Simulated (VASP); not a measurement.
# TiO2 (P4_2/mnm) in VASP: further runs, part 2 of 2

VASP 6.6.1.

## 3. Single point, PBE+D3(BJ)

INCAR

```
ALGO = Normal
EDIFF = 1E-6
ENCUT = 600
GGA = PE
GGA_COMPAT = False
ISIF = 2
ISMEAR = 0
IVDW = 12
LASPH = True
LCHARG = False
LREAL = False
LWAVE = False
NBANDS = 33
NELM = 120
PREC = Accurate
SIGMA = 0.02
```

KPOINTS

```
k-points
0
Gamma
  6 6 10
```

POSCAR

```
TiO2
1.0
    4.6083758794      0.0000000000      0.0000000000
    0.0000000000      4.6083758794      0.0000000000
    0.0000000000      0.0000000000      2.9541008738
Ti O
2 4
Direct
    0.0000000000      0.0000000000      0.0000000000
    0.5000000000      0.5000000000      0.5000000000
    0.3043699580      0.3043699580      0.0000000000
    0.6956300420      0.6956300420      0.0000000000
    0.1956300420      0.8043699580      0.5000000000
    0.8043699580      0.1956300420      0.5000000000
```

Potentials or basis: VASP PAW PBE potentials, release 64 (Ti_sv, O).

On the command line:

```sh
$ cat potpaw_PBE.64/Ti_sv/POTCAR potpaw_PBE.64/O/POTCAR > POTCAR
$ mpirun -np 1 vasp_std > vasp.out
```

OUTCAR:

```text
EDIFF = 1E-6
   ENCUT = 600
   GGA = PE
   ISIF = 2
   ISMEAR = 0
   IVDW = 12
   LASPH = True
   LREAL = False
   NELM = 120
   PREC = Accurate
 IVDW          = 12

 ion  position               nearest neighbor table
   1  0.000  0.000  0.000-   5 1.95   6 1.95   5 1.95   6 1.95   3 1.98   4 1.98
   2  0.500  0.500  0.500-   3 1.95   4 1.95   3 1.95   4 1.95   5 1.98   6 1.98
   3  0.304  0.304  0.000-   2 1.95   2 1.95   1 1.98
   4  0.696  0.696  0.000-   2 1.95   2 1.95   1 1.98
   5  0.196  0.804  0.500-   1 1.95   1 1.95   2 1.98
   6  0.804  0.196  0.500-   1 1.95   1 1.95   2 1.98

  LATTYP: Found a simple tetragonal cell.
 ALAT       =     4.6083758794
 C/A-ratio  =     0.6410286294

  Lattice vectors:

 A1 = (   4.6083758794,   0.0000000000,   0.0000000000)
 A2 = (   0.0000000000,   4.6083758794,   0.0000000000)
 A3 = (   0.0000000000,   0.0000000000,   2.9541008738)

Analysis of symmetry for initial positions (statically):
=====================================================================
 Subroutine PRICEL returns:
 Original cell was already a primitive cell.

 Routine SETGRP: Setting up the symmetry group for a
 simple tetragonal supercell.

 Subroutine GETGRP returns: Found 16 space group operations
 (whereof  8 operations were pure point group operations)
 out of a pool of 16 trial point group operations.

The static configuration has the point symmetry D_2h.
 The point group associated with its full space group is D_4h.

Analysis of symmetry for dynamics (positions and initial velocities):
=====================================================================
 Subroutine PRICEL returns:
 Original cell was already a primitive cell.

 Routine SETGRP: Setting up the symmetry group for a
 simple tetragonal supercell.

 Subroutine GETGRP returns: Found 16 space group operations
 (whereof  8 operations were pure point group operations)
 out of a pool of 16 trial point group operations.

The dynamic configuration has the point symmetry D_2h.
 The point group associated with its full space group is D_4h.

 Subroutine INISYM returns: Found 16 space group operations
 (whereof  8 operations are pure point group operations),
 and found     1 'primitive' translations

----------------------------------------------------------------------------------------

                                     Primitive cell

  volume of cell :      62.7366

  direct lattice vectors                    reciprocal lattice vectors
     4.608375879  0.000000000  0.000000000     0.216996188  0.000000000  0.000000000
     0.000000000  4.608375879  0.000000000     0.000000000  0.216996188  0.000000000
     0.000000000  0.000000000  2.954100874     0.000000000  0.000000000  0.338512476

  length of vectors
     4.608375879  4.608375879  2.954100874     0.216996188  0.216996188  0.338512476

  position of ions in fractional coordinates (direct lattice)
     0.000000000  0.000000000  0.000000000
     0.500000000  0.500000000  0.500000000
     0.304369958  0.304369958  0.000000000
     0.695630042  0.695630042  0.000000000
     0.195630042  0.804369958  0.500000000
     0.804369958  0.195630042  0.500000000

  ion indices of the primitive-cell ions
[... 36 lines left out ...]
  0.000000  0.000000  0.000000      1.000000
  0.166667  0.000000  0.000000      4.000000
  0.333333  0.000000  0.000000      4.000000
  0.500000  0.000000  0.000000      2.000000
  0.166667  0.166667  0.000000      4.000000
  0.333333  0.166667  0.000000      8.000000
[... 16 lines left out ...]
  0.333333  0.000000  0.200000      8.000000
  0.500000  0.000000  0.200000      4.000000
 [... further k-points ...]
   k-points           NKPTS =     60   k-points in BZ     NKDIM =     60   number of bands    NBANDS=     33
   number of dos      NEDOS =    301   number of ions     NIONS =      6
   total plane-waves  NPLWV =  38400
   dimension x,y,z NGX =    40 NGY =   40 NGZ =   24
   dimension x,y,z NGXF=    80 NGYF=   80 NGZF=   48
   ions per type =               2   4
   NGX,Y,Z   is equivalent  to a cutoff of  14.43, 14.43, 13.51 a.u.
   NGXF,Y,Z  is equivalent  to a cutoff of  28.86, 28.86, 27.01 a.u.
 SYSTEM =  unknown system
   PREC   = accura    normal or accurate (medium, high low for compatibility)
   ISTART =      0    job   : 0-new  1-cont  2-samecut
   ICHARG =      2    charge: 1-file 2-atom 10-const
   ISPIN  =      1    spin polarized calculation?
   LNONCOLLINEAR =      F non collinear calculations
   LSORBIT =      F    spin-orbit coupling
   LASPH  =      T    aspherical Exc in radial PAW
   ENCUT  =  600.0 eV  44.10 Ry    6.64 a.u.   9.20  9.20  5.90*2*pi/ulx,y,z
   NELM   =    120;   NELMIN=  2; NELMDL= -5     # of ELM steps
   EDIFF  = 0.1E-05   stopping-criterion for ELM
   LREAL  =      F    real-space projection
   EDIFFG = 0.1E-04   stopping-criterion for IOM
   NSW    =      0    number of steps for IOM
   IBRION =     -1    ionic relax: 0-MD 1-quasi-New 2-CG
   NFREE  =      0    steps in history (QN), initial steepest desc. (CG)
   ISIF   =      2    stress and relaxation
   ISYM   =      2    0-nonsym 1-usesym 2-fastsym
   POTIM  = 0.5000    time-step for ionic-motion
   TEBEG  =    0.0;   TEEND  =   0.0 temperature during run
   PSTRESS=    0.0 pullay stress
   NELECT =      48.0000    total number of electrons
   NUPDOWN=      -1.0000    fix difference up-down
   EMIN   =  10.00;   EMAX   =-10.00  energy-range for DOS
   EFERMI =   0.00;   METHOD = LEGACY
   ISMEAR =     0;   SIGMA  =   0.02  broadening in eV -4-tet -1-fermi 0-gaus
   EFERMI_NEDOS =   21; number of points for ismear=-14 and -15
   IALGO  =     38    algorithm
   IMIX   =      4    mixing-type and parameters
     AMIX     =   0.40;   BMIX     =  1.00
     AMIX_MAG =   1.60;   BMIX_MAG =  1.00
  volume/ion in A,a.u.               =      10.46        70.56
  Fermi-wavevector in a.u.,A,eV,Ry     =   1.497321  2.829526 30.503850  2.241970
  Thomas-Fermi vector in A             =   2.609224
   LORBIT       =      0    0 simple, 1 ext, 2 COOP (PROOUT), +10 PAW based schemes
   GGA     = PE    functional components
   LHFCALC =     F    Hartree Fock is set to
   AEXX    =    0.0000 exact exchange contribution
   IVDW    =    12    specifies the selected vdW correction
   LEPSILON=     F    determine dielectric tensor
   LRPA    =     F    only Hartree local field effects (RPA)
 non-spin polarized calculation
 Gauss-broadening in eV      SIGMA  =   0.02
  energy-cutoff  :      600.00
  volume of cell :       62.74
 maximum number of plane-waves:      2124
 NGX is ok and might be reduce to    40
   NGX = 19   NGY = 19   NGZ = 11

 number of electron      47.9999986 magnetization

 Free energy of the ion-electron system (eV)
  ---------------------------------------------------
  ext. energy  EPLUGINS =         0.00000000
  ---------------------------------------------------
  free energy    TOTEN  =       -53.66494110 eV

  energy without entropy =      -53.66494110  energy(sigma->0) =      -53.66494110

 E-fermi :   5.0382     XC(G=0): -11.3856

 val. band max:        4.7929937704   @ k =   0.0000   0.0000   0.0000
 cond. band min:       6.6362123698   @ k =   0.0000   0.0000   0.0000
 fundamental gap:      1.8432185994
 Fermi energy:         5.0381906706

 k-point     1 :       0.0000    0.0000    0.0000
  band No.  band energies     occupation
      1     -52.1388      2.00000
      2     -52.1222      2.00000
      3     -28.4420      2.00000
      4     -28.4420      2.00000
      5     -28.2806      2.00000
      6     -28.2806      2.00000
[... 853 lines left out ...]
     32      10.0784      0.00000
     33      11.2561      0.00000

 [... further k-points ...]

------------------------ aborting loop because EDIFF is reached ----------------------------------------

 Edisp (eV)   -1.48435

 E8    (eV) :    -0.5910

  FORCE on cell =-STRESS in cart. coord.  units (eV):
  Direction    XX          YY          ZZ          XY          YZ          ZX
  --------------------------------------------------------------------------------------
  -------------------------------------------------------------------------------------
  Total       0.10878     0.10878     0.23395     0.00000     0.00000     0.00000
  in kB       2.77809     2.77809     5.97460     0.00000     0.00000     0.00000
  external pressure =        3.84 kB  Pullay stress =        0.00 kB

 VOLUME and BASIS-vectors are now :
 -----------------------------------------------------------------------------
  energy-cutoff  :      600.00
  volume of cell :       62.74
      direct lattice vectors                 reciprocal lattice vectors
     4.608375879  0.000000000  0.000000000     0.216996188  0.000000000  0.000000000
     0.000000000  4.608375879  0.000000000     0.000000000  0.216996188  0.000000000
     0.000000000  0.000000000  2.954100874     0.000000000  0.000000000  0.338512476

 POSITION                                       TOTAL-FORCE (eV/Angst)
 -----------------------------------------------------------------------------------
      0.00000      0.00000      0.00000         0.000000      0.000000      0.000000
      2.30419      2.30419      1.47705         0.000000      0.000000      0.000000
      1.40265      1.40265      0.00000        -0.016627     -0.016627      0.000000
      3.20572      3.20572      0.00000         0.016627      0.016627     -0.000000
      0.90154      3.70684      1.47705         0.016627     -0.016627      0.000000
      3.70684      0.90154      1.47705        -0.016627      0.016627     -0.000000
 -----------------------------------------------------------------------------------
    total drift:                                0.000000     -0.000000     -0.000000

  FREE ENERGIE OF THE ION-ELECTRON SYSTEM (eV)
  ---------------------------------------------------
  free  energy   TOTEN  =       -55.1492885795 eV

  energy  without entropy=      -55.1492885795  energy(sigma->0) =      -55.14928858
```

stdout:

```text
POSCAR found type information on POSCAR TiO
 POSCAR found :  2 types and       6 ions
 scaLAPACK will be used
 LDA part: xc-table for (Slater+PW92), standard interpolation
 POSCAR, INCAR and KPOINTS ok, starting setup
 FFT: planning ... GRIDC
 FFT: planning ... GRID_SOFT
 FFT: planning ... GRID
 WAVECAR not read
 entering main loop
```

It took 1.9 min on 1 thread of Intel Xeon 8481C, shared host; peak memory 0.27 GiB.

Results:

```yaml
Free_energy: -55.1493 eV
Pressure: 0.4 GPa
Largest_force: 0.024 eV/Å
Band_gap_on_the_k_mesh: 1.84 eV
Dispersion_energy_per_atom: -0.247 eV
```

Forces in eV/Å, atoms in the order of the input:
```
Ti   0.000  0.000  0.000
Ti   0.000  0.000  0.000
O   -0.017 -0.017  0.000
O    0.017  0.017  0.000
O    0.017 -0.017  0.000
O   -0.017  0.017  0.000
```

Stress tensor (GPa, compression positive):
```
0.28 0.00 0.00
0.00 0.28 0.00
0.00 0.00 0.60
```

Levels at points of the mesh, in eV from the valence-band top:
| k point | band 22 | band 23 | band 24 | band 25 | band 26 | band 27 |
| --- | --- | --- | --- | --- | --- | --- |
| (0.00, 0.00, 0.00) | -0.45 | -0.45 | 0.00 | 1.84 | 2.13 | 2.39 |
| (0.50, 0.00, 0.00) | -1.62 | -0.74 | -0.74 | 2.51 | 2.51 | 3.00 |
| (0.50, 0.50, 0.00) | -1.29 | -1.07 | -1.07 | 1.88 | 1.88 | 2.51 |
| (0.00, 0.00, 0.50) | -2.34 | -1.42 | -1.42 | 2.94 | 2.94 | 3.18 |
| (0.50, 0.00, 0.50) | -2.03 | -1.03 | -1.03 | 1.89 | 1.89 | 3.20 |
| (0.50, 0.50, 0.50) | -1.28 | -0.67 | -0.67 | 2.58 | 2.58 | 3.18 |

A k mesh can miss the band edges.
